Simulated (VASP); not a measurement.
# AlSb2Br2 (P-3m1) in VASP: notebook, part 2 of 2

VASP 6.6.1. Earlier steps stand in the parts before.

### 5 Single point, PBE

This run uses another cell than the first one, of 38.11 Å³/atom.

Input file INCAR:

```
SYSTEM = AlSb2Br2
PREC     = Accurate       ! precision mode
ENCUT    = 520            ! plane-wave cutoff, eV
EDIFF    = 1E-6           ! SCF threshold, eV
ISMEAR   = 0              ! smearing method
SIGMA    = 0.1            ! smearing width, eV
LREAL    = .False.        ! projectors in reciprocal space
LASPH    = .True.         ! aspherical terms in the spheres
NELM     = 60             ! most SCF steps
ALGO     = Fast           ! electronic algorithm
ISIF     = 2              ! what is computed and relaxed
LWAVE    = .False.        ! write WAVECAR
LCHARG   = .False.        ! write CHGCAR
GGA      = PE             ! functional
NBANDS   = 22             ! bands
```

Input file KPOINTS:

```
regular mesh
0
Gamma
  12 12 4
  0 0 0
```

Input file POSCAR:

```
AlSb2Br2
1.0
    4.0712274877      0.0000000000      0.0000000000
   -2.0356137438      3.5257864289      0.0000000000
    0.0000000000      0.0000000000     13.2736450188
Al Sb Br
1 2 2
Direct
    0.0000000000      0.0000000000      0.0000000000
    0.3333333333      0.6666666667      0.5622651094
    0.6666666667      0.3333333333      0.4377348906
    0.3333333333      0.6666666667      0.1096792956
    0.6666666667      0.3333333333      0.8903207044
```

Potentials or basis: VASP PAW PBE potentials, release 64 (Al, Sb, Br).

Started as:

```bash
$ cat potpaw_PBE.64/Al/POTCAR potpaw_PBE.64/Sb/POTCAR potpaw_PBE.64/Br/POTCAR > POTCAR
$ mpirun -np 1 vasp_std > vasp.out
```

OUTCAR:

```text
SYSTEM = AlSb2Br2
   PREC = Accurate
   ENCUT = 520
   EDIFF = 1E-6
   ISMEAR = 0
   LREAL = .False.
   LASPH = .True.
   NELM = 60
   ISIF = 2
   GGA = PE

 ion  position               nearest neighbor table
   1  0.000  0.000  0.000-   4 2.76   5 2.76   4 2.76   5 2.76   5 2.76   4 2.76
   2  0.333  0.667  0.562-   3 2.87   3 2.87   3 2.87
   3  0.667  0.333  0.438-   2 2.87   2 2.87   2 2.87
   4  0.333  0.667  0.110-   1 2.76   1 2.76   1 2.76
   5  0.667  0.333  0.890-   1 2.76   1 2.76   1 2.76

  LATTYP: Found a hexagonal cell.
 ALAT       =     4.0712274877
 C/A-ratio  =     3.2603545390

  Lattice vectors:

 A1 = (   4.0712274877,   0.0000000000,   0.0000000000)
 A2 = (  -2.0356137438,   3.5257864289,   0.0000000000)
 A3 = (   0.0000000000,   0.0000000000,  13.2736450188)

Analysis of symmetry for initial positions (statically):
=====================================================================
 Subroutine PRICEL returns:
 Original cell was already a primitive cell.

 Routine SETGRP: Setting up the symmetry group for a
 hexagonal supercell.

 Subroutine GETGRP returns: Found 12 space group operations
 (whereof 12 operations were pure point group operations)
 out of a pool of 24 trial point group operations.

The static configuration has the point symmetry D_3d.

Analysis of symmetry for dynamics (positions and initial velocities):
=====================================================================
 Subroutine PRICEL returns:
 Original cell was already a primitive cell.

 Routine SETGRP: Setting up the symmetry group for a
 hexagonal supercell.

 Subroutine GETGRP returns: Found 12 space group operations
 (whereof 12 operations were pure point group operations)
 out of a pool of 24 trial point group operations.

The dynamic configuration has the point symmetry D_3d.

 Subroutine INISYM returns: Found 12 space group operations
 (whereof 12 operations are pure point group operations),
[... 122 lines left out ...]
     AMIX_MAG =   1.60;   BMIX_MAG =  1.00
  volume/ion in A,a.u.               =      38.11       257.16
  Fermi-wavevector in a.u.,A,eV,Ry     =   0.853504  1.612889  9.911424  0.728469
  Thomas-Fermi vector in A             =   1.969957
   LORBIT       =      0    0 simple, 1 ext, 2 COOP (PROOUT), +10 PAW based schemes
   GGA     = PE    functional components
   LHFCALC =     F    Hartree Fock is set to
   AEXX    =    0.0000 exact exchange contribution
   IVDW    =     0    specifies the selected vdW correction
   LEPSILON=     F    determine dielectric tensor
   LRPA    =     F    only Hartree local field effects (RPA)
 non-spin polarized calculation
 RMM-DIIS sequential band-by-band and
 Gauss-broadening in eV      SIGMA  =   0.10
  energy-cutoff  :      520.00
  volume of cell :      190.53
 maximum number of plane-waves:      5168
   NGX = 15   NGY = 15   NGZ = 49

 number of electron      26.9999992 magnetization

 Free energy of the ion-electron system (eV)
  ---------------------------------------------------
  ext. energy  EPLUGINS =         0.00000000
  ---------------------------------------------------
  free energy    TOTEN  =       -16.83549143 eV

  energy without entropy =      -16.81767510  energy(sigma->0) =      -16.82658327

 E-fermi :   2.7412     XC(G=0):  -7.4740

 val. band max:        2.7314126008   @ k =   0.2500  -0.0000   0.5000
 cond. band min:       2.7653636109   @ k =   0.2500   0.0833   0.0000
 fundamental gap:      0.0339510101
 Fermi energy:         2.7411998264

 k-point     1 :       0.0000    0.0000    0.0000
  band No.  band energies     occupation
      1     -13.9290      2.00000
      2     -13.3834      2.00000
      3      -9.1219      2.00000
      4      -4.0836      2.00000
      5      -3.6271      2.00000
      6      -1.1003      2.00000
[... 589 lines left out ...]
     21       7.7421      0.00000
     22       8.0964      0.00000

 [... further k-points ...]

------------------------ aborting loop because EDIFF is reached ----------------------------------------

  FORCE on cell =-STRESS in cart. coord.  units (eV):
  Direction    XX          YY          ZZ          XY          YZ          ZX
  --------------------------------------------------------------------------------------
  -------------------------------------------------------------------------------------
  Total        0.0266590      0.0266590      0.1365055      0.0000000      0.0000000     -0.0000000
  in kB        0.2241730      0.2241730      1.1478609      0.0000000      0.0000000     -0.0000000
  external PRESSURE =       0.5320690 kB  Pullay stress =       0.0000000 kB

 VOLUME and BASIS-vectors are now :
 -----------------------------------------------------------------------------
  energy-cutoff  :      520.00
  volume of cell :      190.53
      direct lattice vectors                 reciprocal lattice vectors
     4.071227488  0.000000000  0.000000000     0.245626166  0.141812333  0.000000000
    -2.035613744  3.525786429  0.000000000     0.000000000  0.283624666  0.000000000
     0.000000000  0.000000000 13.273645019     0.000000000  0.000000000  0.075337257

 POSITION                                       TOTAL-FORCE (eV/Angst)
 -----------------------------------------------------------------------------------
      0.00000      0.00000      0.00000        -0.000000      0.000000      0.000000
     -0.00000      2.35052      7.46331        -0.000000     -0.000000      0.086315
      2.03561      1.17526      5.81034         0.000000      0.000000     -0.086315
     -0.00000      2.35052      1.45584        -0.000000      0.000000      0.001107
      2.03561      1.17526     11.81780         0.000000     -0.000000     -0.001107
 -----------------------------------------------------------------------------------
    total drift:                               -0.000000      0.000000     -0.000000

  FREE ENERGIE OF THE ION-ELECTRON SYSTEM (eV)
  ---------------------------------------------------
  free  energy   TOTEN  =       -16.8354914306 eV

  energy  without entropy=      -16.8176751048  energy(sigma->0) =      -16.82658327
```

Wall time 4.9 min (1 thread of Oxide Virtual Turin-like, shared host); peak memory 0.45 GiB.

Results:

- Free energy: -16.8355 eV
- Pressure: 0.1 GPa
- Largest force: 0.086 eV/Å
- Band gap on the k mesh: zero (an odd number of electrons rules out a gap without spin polarisation)

Forces on the atoms (eV/Å):
```
Al   0.000  0.000  0.000
Sb   0.000  0.000  0.086
Sb   0.000  0.000 -0.086
Br   0.000  0.000  0.001
Br   0.000  0.000 -0.001
```

Stress tensor (GPa, compression positive):
```
0.02 0.00 0.00
0.00 0.02 0.00
0.00 0.00 0.11
```

Levels at points of the mesh, in eV from the Fermi level:
```
           k point  band 10  band 11  band 12  band 13  band 14  band 15  band 16  band 17  band 18  band 19
(0.00, 0.00, 0.00)    -3.51    -1.34    -0.51    -0.38    -0.38     1.20     1.41     2.41     2.41     3.16
(0.50, 0.00, 0.00)    -3.71    -3.44    -2.00    -1.99    -0.41     1.19     1.81     2.62     3.13     4.19
(0.00, 0.00, 0.50)    -3.55    -1.08    -0.77    -0.38    -0.38     1.32     1.33     2.41     2.41     3.16
(0.50, 0.00, 0.50)    -3.68    -3.46    -2.00    -1.99    -0.40     1.18     1.93     2.44     3.12     4.13
```

Caveat: spin-orbit coupling is left out, which moves the levels of the heavy elements; this functional lacks dispersion, which binds layers or chains, so the pressure and a relaxed spacing across them are unreliable; an odd number of electrons without spin polarisation forces a metal; a magnetic or distorted state may lie lower.

### 6 Relaxation of cell and atoms, PBE

Input file INCAR:

```
SYSTEM = AlSb2Br2
PREC = Accurate
ENCUT = 600
EDIFF = 1E-6
ISMEAR = 0
SIGMA = 0.1
LREAL = .FALSE.
LASPH = .TRUE.
NELM = 80
ALGO = Fast
ISIF = 3
LWAVE = .FALSE.
LCHARG = .FALSE.
GGA = PE
IBRION = 2
NSW = 90
EDIFFG = -0.04
```

Input file KPOINTS:

```
regular mesh
0
G
  6 6 4
  0 0 0
```

Input file POSCAR:

```
AlSb2Br2
1.0
    4.7392140858      0.0000000000      0.0000000000
   -2.3696070430      4.1042797923      0.0000000000
    0.0000000000      0.0000000000      7.4347453761
Al Sb Br
1 2 2
Direct
    0.0000000000      0.0000000000      0.0000000000
    0.3333333333      0.6666666667      0.6444000000
    0.6666666667      0.3333333333      0.3556000000
    0.3333333333      0.6666666667      0.2599000000
    0.6666666667      0.3333333333      0.7401000000
```

Potentials or basis: VASP PAW PBE potentials, release 64 (Al, Sb, Br).

Started as:

```bash
$ cat potpaw_PBE.64/Al/POTCAR potpaw_PBE.64/Sb/POTCAR potpaw_PBE.64/Br/POTCAR > POTCAR
$ mpirun -np 1 vasp_std > vasp.out
```

Wall time 61 min (1 thread of Oxide Virtual Turin-like, shared host); peak memory 0.35 GiB.

Results (log left out):

* Free energy: -16.7928 eV
* Relaxed volume: 35.24 Å³/atom
* Relaxed cell: a = 4.090 Å, b = 4.090 Å, c = 12.164 Å, α = 90.00°, β = 90.00°, γ = 120.00°
* Space group after relaxing (to 0.1 Å): P-3m1 (No. 164)
* Pressure after relaxing: 0.0 GPa
* Largest force after relaxing: 0.031 eV/Å
* Band gap on the k mesh: zero (an odd number of electrons rules out a gap without spin polarisation)

Forces in eV/Å, atoms in the order of the input:
```
Al   0.000  0.000  0.000
Sb   0.000  0.000 -0.007
Sb   0.000  0.000  0.007
Br   0.000  0.000 -0.031
Br   0.000  0.000  0.031
```

Final structure:
```
Al Sb Br
1.0
     4.08982    0.00000    0.00000
    -2.04491    3.54188    0.00000
     0.00000    0.00000   12.16411
Al Sb Br
1 2 2
Direct
  0.00000 0.00000 0.00000
  0.33333 0.66667 0.56791
  0.66667 0.33333 0.43209
  0.33333 0.66667 0.11885
  0.66667 0.33333 0.88115
```

Levels at points of the mesh, in eV from the Fermi level:
| k point | band 12 | band 13 | band 14 | band 15 | band 16 | band 17 |
| --- | --- | --- | --- | --- | --- | --- |
| (0.00, 0.00, 0.00) | -0.34 | -0.34 | -0.27 | 1.18 | 1.47 | 2.43 |
| (0.50, 0.00, 0.00) | -1.93 | -1.91 | -0.44 | 1.25 | 1.75 | 3.15 |
| (0.00, 0.00, 0.50) | -0.82 | -0.34 | -0.34 | 1.39 | 2.43 | 2.43 |
| (0.50, 0.00, 0.50) | -1.94 | -1.93 | -0.39 | 1.22 | 2.05 | 2.43 |

Caveat: the volume moved by over 15 % at a fixed basis, so the end points are rough; spin-orbit coupling is left out, which moves the levels of the heavy elements; this functional lacks dispersion, which binds layers or chains, so the pressure and a relaxed spacing across them are unreliable; an odd number of electrons without spin polarisation forces a metal; a magnetic or distorted state may lie lower.

### 7 Overview

| task | cell | k mesh | cutoff (eV) | gap on the mesh (eV) | pressure (GPa) | largest force (eV/Å) |
| --- | --- | --- | --- | --- | --- | --- |
| single point | a = 4.739, b = 4.739, c = 7.435 Å, angles 90.0, 90.0, 120.0°, 5 atoms, atomic positions A | 6 × 6 × 4 | 520 | none | 8.0 | 2.59 |
| single point | a = 4.092, b = 4.092, c = 12.636 Å, angles 90.0, 90.0, 120.0°, 5 atoms, atomic positions B | 6 × 6 × 4 | 520 | none | 0.1 | 0.09 |
| single point | a = 4.071, b = 4.071, c = 13.274 Å, angles 90.0, 90.0, 120.0°, 5 atoms, atomic positions C | 12 × 12 × 4 | 520 | none | 0.1 | 0.09 |
| relaxation of cell and atoms | relaxed from a = 4.739, b = 4.739, c = 7.435 Å, angles 90.0, 90.0, 120.0°, 5 atoms, atomic positions A | 6 × 6 × 4 | 600 | none | 0.0 | 0.03 |

Alike in all rows: level PBE; potentials or basis VASP PAW PBE potentials, release 64 (Al, Sb, Br); no spin polarisation; smearing gaussian 0.1 eV.

Caveats: spin-orbit coupling is left out, which moves the levels of the heavy elements; an odd number of electrons without spin polarisation forces a metal; a magnetic or distorted state may lie lower; this functional lacks dispersion, which binds layers or chains, so the pressure and a relaxed spacing across them are unreliable (at least some runs); the cell stands under pressure (at least some runs); the volume moved by over 15 % at a fixed basis, so the end points are rough (at least some runs).

Absolute energies hang on the potentials; compare differences alone.

The gap in the log of VASP goes by the Fermi energy; the results here count the filled bands.